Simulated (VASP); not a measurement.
# AlSi3 (Fm-3m) in VASP: further runs

The runs below take AlSi3 through single point, with PBE.

Program: VASP 6.6.1. These are calculated values, not measurements. Logs are shortened: lines on timing, memory, paths and dates and some standing lists are left out, and cuts for length are marked.

## 1. The cell of the first run

Symmetry: Fm-3m, No. 225, cubic system. The conventional cell has a = 6.241 Å, b = 6.241 Å, c = 6.241 Å, α = 90.00°, β = 90.00°, γ = 90.00°. Al (site symmetry m-3m) has 14 Si at 2.70 to 3.12 Å within 3.6 Å. Within 3.6 Å of Si (site symmetry m-3m) lie 8 Si at 2.70 Å and 6 Al at 3.12 Å. Si (site symmetry -43m) has 4 Al at 2.70 Å and 10 Si at 2.70 to 3.12 Å within 3.6 Å.

## 2. Single point, PBE

INCAR reads:

```
SYSTEM = AlSi3
PREC = Accurate
ENCUT = 500
EDIFF = 1E-6
ISMEAR = 0
SIGMA = 0.1
LREAL = .False.
LASPH = .True.
NELM = 120
ALGO = Normal
ISIF = 2
LWAVE = .False.
LCHARG = .False.
GGA = PE
NBANDS = 16
GGA_COMPAT = .False.
```

KPOINTS reads:

```
regular mesh
0
Gamma
  6 6 6
  0 0 0
```

POSCAR reads:

```
AlSi3
1.0
    0.0000000000      3.1204013842      3.1204013842
    3.1204013842      0.0000000000      3.1204013842
    3.1204013842      3.1204013842      0.0000000000
Al Si
1 3
Direct
    0.0000000000      0.0000000000      0.0000000000
    0.5000000000      0.5000000000      0.5000000000
    0.2500000000      0.2500000000      0.2500000000
    0.7500000000      0.7500000000      0.7500000000
```

Potentials or basis: VASP PAW PBE potentials, release 64 (Al, Si).

On the command line:

```console
$ cat potpaw_PBE.64/Al/POTCAR potpaw_PBE.64/Si/POTCAR > POTCAR
$ mpirun -np 1 vasp_std > vasp.out
```

OUTCAR:

```text
SYSTEM = AlSi3
   PREC = Accurate
   ENCUT = 500
   EDIFF = 1E-6
   ISMEAR = 0
   LREAL = .False.
   LASPH = .True.
   NELM = 120
   ISIF = 2
   GGA = PE

 ion  position               nearest neighbor table
   1  0.000  0.000  0.000-   4 2.70   4 2.70   4 2.70   3 2.70   3 2.70   3 2.70   4 2.70   3 2.70
                             2 3.12   2 3.12   2 3.12   2 3.12   2 3.12   2 3.12
   2  0.500  0.500  0.500-   3 2.70   3 2.70   3 2.70   4 2.70   4 2.70   4 2.70   4 2.70   3 2.70
                             1 3.12   1 3.12   1 3.12   1 3.12   1 3.12   1 3.12
   3  0.250  0.250  0.250-   1 2.70   1 2.70   1 2.70   2 2.70   2 2.70   2 2.70   2 2.70   1 2.70
                             4 3.12   4 3.12   4 3.12   4 3.12   4 3.12   4 3.12
   4  0.750  0.750  0.750-   2 2.70   2 2.70   2 2.70   1 2.70   1 2.70   1 2.70   2 2.70   1 2.70
                             3 3.12   3 3.12   3 3.12   3 3.12   3 3.12   3 3.12

  LATTYP: Found a face centered cubic cell.
 ALAT       =     6.2408027684

  Lattice vectors:

 A1 = (   0.0000000000,   3.1204013842,   3.1204013842)
 A2 = (   3.1204013842,   0.0000000000,   3.1204013842)
 A3 = (   3.1204013842,   3.1204013842,   0.0000000000)

Analysis of symmetry for initial positions (statically):
=====================================================================
 Subroutine PRICEL returns:
 Original cell was already a primitive cell.

 Routine SETGRP: Setting up the symmetry group for a
 face centered cubic supercell.

 Subroutine GETGRP returns: Found 48 space group operations
 (whereof 48 operations were pure point group operations)
 out of a pool of 48 trial point group operations.

The static configuration has the point symmetry O_h .

Analysis of symmetry for dynamics (positions and initial velocities):
=====================================================================
 Subroutine PRICEL returns:
 Original cell was already a primitive cell.

 Routine SETGRP: Setting up the symmetry group for a
 face centered cubic supercell.

 Subroutine GETGRP returns: Found 48 space group operations
 (whereof 48 operations were pure point group operations)
 out of a pool of 48 trial point group operations.

The dynamic configuration has the point symmetry O_h .

 Subroutine INISYM returns: Found 48 space group operations
 (whereof 48 operations are pure point group operations),
 and found     1 'primitive' translations

----------------------------------------------------------------------------------------

                                     Primitive cell

  volume of cell :      60.7661

  direct lattice vectors                    reciprocal lattice vectors
     0.000000000  3.120401384  3.120401384    -0.160235796  0.160235796  0.160235796
     3.120401384  0.000000000  3.120401384     0.160235796 -0.160235796  0.160235796
     3.120401384  3.120401384  0.000000000     0.160235796  0.160235796 -0.160235796

  length of vectors
     4.412913958  4.412913958  4.412913958     0.277536540  0.277536540  0.277536540

  position of ions in fractional coordinates (direct lattice)
     0.000000000  0.000000000  0.000000000
     0.500000000  0.500000000  0.500000000
     0.250000000  0.250000000  0.250000000
     0.750000000  0.750000000  0.750000000

  ion indices of the primitive-cell ions
   primitive index   ion index
                 1           1
                 2           2
                 3           3
                 4           4

----------------------------------------------------------------------------------------

 KPOINTS: regular mesh

Automatic generation of k-mesh.
 Grid dimensions read from file:
 generate k-points for:    6    6    6

 Generating k-lattice:

  Cartesian coordinates                     Fractional coordinates (reciprocal lattice)
    -0.026705966  0.026705966  0.026705966     0.166666667  0.000000000  0.000000000
     0.026705966 -0.026705966  0.026705966     0.000000000  0.166666667  0.000000000
     0.026705966  0.026705966 -0.026705966     0.000000000  0.000000000  0.166666667

  Length of vectors
     0.046256090  0.046256090  0.046256090

  Shift w.r.t. Gamma in fractional coordinates (k-lattice)
     0.000000000  0.000000000  0.000000000

 Subroutine IBZKPT returns following result:
 ===========================================

 Found     16 irreducible k-points:

 Following reciprocal coordinates:
            Coordinates               Weight
  0.000000  0.000000  0.000000      1.000000
  0.166667  0.000000  0.000000      8.000000
  0.333333  0.000000  0.000000      8.000000
  0.500000  0.000000  0.000000      4.000000
  0.166667  0.166667  0.000000      6.000000
  0.333333  0.166667  0.000000     24.000000
[... 8 lines left out ...]
 -0.333333  0.333333  0.166667     24.000000
 -0.333333  0.500000  0.166667     12.000000
   k-points           NKPTS =     16   k-points in BZ     NKDIM =     16   number of bands    NBANDS=     16
   number of dos      NEDOS =    301   number of ions     NIONS =      4
   total plane-waves  NPLWV =  32768
   dimension x,y,z NGX =    32 NGY =   32 NGZ =   32
   dimension x,y,z NGXF=    64 NGYF=   64 NGZF=   64
   ions per type =               1   3
   NGX,Y,Z   is equivalent  to a cutoff of  12.06, 12.06, 12.06 a.u.
   NGXF,Y,Z  is equivalent  to a cutoff of  24.11, 24.11, 24.11 a.u.
 SYSTEM =  AlSi3
   PREC   = accura    normal or accurate (medium, high low for compatibility)
   ISTART =      0    job   : 0-new  1-cont  2-samecut
   ICHARG =      2    charge: 1-file 2-atom 10-const
   ISPIN  =      1    spin polarized calculation?
   LNONCOLLINEAR =      F non collinear calculations
   LSORBIT =      F    spin-orbit coupling
   LASPH  =      T    aspherical Exc in radial PAW
   ENCUT  =  500.0 eV  36.75 Ry    6.06 a.u.   8.05  8.05  8.05*2*pi/ulx,y,z
   NELM   =    120;   NELMIN=  2; NELMDL= -5     # of ELM steps
   EDIFF  = 0.1E-05   stopping-criterion for ELM
   LREAL  =      F    real-space projection
   EDIFFG = 0.1E-04   stopping-criterion for IOM
   NSW    =      0    number of steps for IOM
   IBRION =     -1    ionic relax: 0-MD 1-quasi-New 2-CG
   NFREE  =      0    steps in history (QN), initial steepest desc. (CG)
   ISIF   =      2    stress and relaxation
   ISYM   =      2    0-nonsym 1-usesym 2-fastsym
   POTIM  = 0.5000    time-step for ionic-motion
   TEBEG  =    0.0;   TEEND  =   0.0 temperature during run
   PSTRESS=    0.0 pullay stress
   NELECT =      15.0000    total number of electrons
   NUPDOWN=      -1.0000    fix difference up-down
   EMIN   =  10.00;   EMAX   =-10.00  energy-range for DOS
   EFERMI =   0.00;   METHOD = LEGACY
   ISMEAR =     0;   SIGMA  =   0.10  broadening in eV -4-tet -1-fermi 0-gaus
   EFERMI_NEDOS =   21; number of points for ismear=-14 and -15
   IALGO  =     38    algorithm
   IMIX   =      4    mixing-type and parameters
     AMIX     =   0.40;   BMIX     =  1.00
     AMIX_MAG =   1.60;   BMIX_MAG =  1.00
  volume/ion in A,a.u.               =      15.19       102.52
  Fermi-wavevector in a.u.,A,eV,Ry     =   1.026955  1.940664 14.349205  1.054637
  Thomas-Fermi vector in A             =   2.160875
   LORBIT       =      0    0 simple, 1 ext, 2 COOP (PROOUT), +10 PAW based schemes
   GGA     = PE    functional components
   LHFCALC =     F    Hartree Fock is set to
   AEXX    =    0.0000 exact exchange contribution
   IVDW    =     0    specifies the selected vdW correction
   LEPSILON=     F    determine dielectric tensor
   LRPA    =     F    only Hartree local field effects (RPA)
 non-spin polarized calculation
 Gauss-broadening in eV      SIGMA  =   0.10
  energy-cutoff  :      500.00
  volume of cell :       60.77
 maximum number of plane-waves:      1572
   NGX = 17   NGY = 17   NGZ = 17

 number of electron      15.0000000 magnetization

 Free energy of the ion-electron system (eV)
  ---------------------------------------------------
  ext. energy  EPLUGINS =         0.00000000
  ---------------------------------------------------
  free energy    TOTEN  =       -18.24828530 eV

  energy without entropy =      -18.22821662  energy(sigma->0) =      -18.23825096

 E-fermi :   9.3076     XC(G=0): -10.8729

 val. band max:        9.2720672831   @ k =  -0.3333   0.3333   0.1667
 cond. band min:       9.3463481413   @ k =   0.5000   0.1667   0.0000
 fundamental gap:      0.0742808582
 Fermi energy:         9.3076415118

 k-point     1 :       0.0000    0.0000    0.0000
  band No.  band energies     occupation
      1      -4.1668      2.00000
      2       5.5888      2.00000
      3       6.5829      2.00000
      4       6.5829      2.00000
      5       6.5829      2.00000
      6       7.0997      2.00000
[... 8 lines left out ...]
     15      12.2694      0.00000
     16      21.3623      0.00000

 k-point     2 :       0.1667    0.0000    0.0000
  band No.  band energies     occupation
      1      -3.8593      2.00000
      2       3.3757      2.00000
      3       5.5476      2.00000
      4       5.9399      2.00000
      5       5.9399      2.00000
      6       7.7095      2.00000
[... 8 lines left out ...]
     15      13.8263      0.00000
     16      18.5869      0.00000

 k-point     3 :       0.3333    0.0000    0.0000
  band No.  band energies     occupation
      1      -2.9457      2.00000
      2       0.7520      2.00000
      3       5.0869      2.00000
      4       5.6108      2.00000
      5       5.6108      2.00000
      6       6.9274      2.00000
[... 8 lines left out ...]
     15      16.0913      0.00000
     16      16.7862      0.00000
[... 210 lines left out ...]
 k-point    15 :      -0.3333    0.3333    0.1667
  band No.  band energies     occupation
      1      -0.8922      2.00000
      2      -0.3440      2.00000
      3       1.5185      2.00000
      4       2.4567      2.00000
      5       6.6577      2.00000
      6       6.7363      2.00000
[... 8 lines left out ...]
     15      17.2999      0.00000
     16      17.9073      0.00000

 k-point    16 :      -0.3333    0.5000    0.1667
  band No.  band energies     occupation
      1      -0.3285      2.00000
      2      -0.0621      2.00000
      3       0.8646      2.00000
      4       1.8705      2.00000
      5       5.7143      2.00000
      6       6.4978      2.00000
[... 8 lines left out ...]
     15      16.6668      0.00000
     16      17.0111      0.00000

------------------------ aborting loop because EDIFF is reached ----------------------------------------

  FORCE on cell =-STRESS in cart. coord.  units (eV):
  Direction    XX          YY          ZZ          XY          YZ          ZX
  --------------------------------------------------------------------------------------
  -------------------------------------------------------------------------------------
  Total       -0.0529887     -0.0529887     -0.0529887     -0.0000000     -0.0000000      0.0000000
  in kB       -1.3971169     -1.3971169     -1.3971169     -0.0000000     -0.0000000      0.0000000
  external PRESSURE =      -1.3971169 kB  Pullay stress =       0.0000000 kB

 VOLUME and BASIS-vectors are now :
 -----------------------------------------------------------------------------
  energy-cutoff  :      500.00
  volume of cell :       60.77
      direct lattice vectors                 reciprocal lattice vectors
     0.000000000  3.120401384  3.120401384    -0.160235796  0.160235796  0.160235796
     3.120401384  0.000000000  3.120401384     0.160235796 -0.160235796  0.160235796
     3.120401384  3.120401384  0.000000000     0.160235796  0.160235796 -0.160235796

 POSITION                                       TOTAL-FORCE (eV/Angst)
 -----------------------------------------------------------------------------------
      0.00000      0.00000      0.00000        -0.000000      0.000000      0.000000
      3.12040      3.12040      3.12040        -0.000000      0.000000      0.000000
      1.56020      1.56020      1.56020         0.000000      0.000000     -0.000000
      4.68060      4.68060      4.68060        -0.000000     -0.000000     -0.000000
 -----------------------------------------------------------------------------------
    total drift:                               -0.000000      0.000000      0.000000

  FREE ENERGIE OF THE ION-ELECTRON SYSTEM (eV)
  ---------------------------------------------------
  free  energy   TOTEN  =       -18.2482853003 eV

  energy  without entropy=      -18.2282166186  energy(sigma->0) =      -18.23825096
```

Run time: 13 s. Hardware: 1 thread of Intel Xeon (Emerald Rapids), shared host; peak memory 0.17 GiB.

What came out:

```yaml
Free_energy: -18.2483 eV
Pressure: -0.1 GPa
Band_gap_on_the_k_mesh: zero (an odd number of electrons rules out a gap without spin polarisation)
```

Levels at points of the mesh, in eV from the Fermi level:
| k point | band 5 | band 6 | band 7 | band 8 | band 9 | band 10 | band 11 | band 12 |
| --- | --- | --- | --- | --- | --- | --- | --- | --- |
| (0.00, 0.00, 0.00) | -2.72 | -2.21 | -2.21 | -2.21 | -2.13 | 0.25 | 0.25 | 0.25 |
| (0.50, 0.00, 0.00) | -3.67 | -2.95 | -2.95 | -2.62 | 3.24 | 3.45 | 3.46 | 3.46 |
| (0.50, 0.50, 0.00) | -5.95 | -5.21 | 2.88 | 2.88 | 3.83 | 3.83 | 4.74 | 5.21 |

Caveat: an odd number of electrons without spin polarisation forces a metal; a magnetic or distorted state may lie lower.

(Continued in part 2 of 2.)

The gap in the log of VASP goes by the Fermi energy; the results here count the filled bands.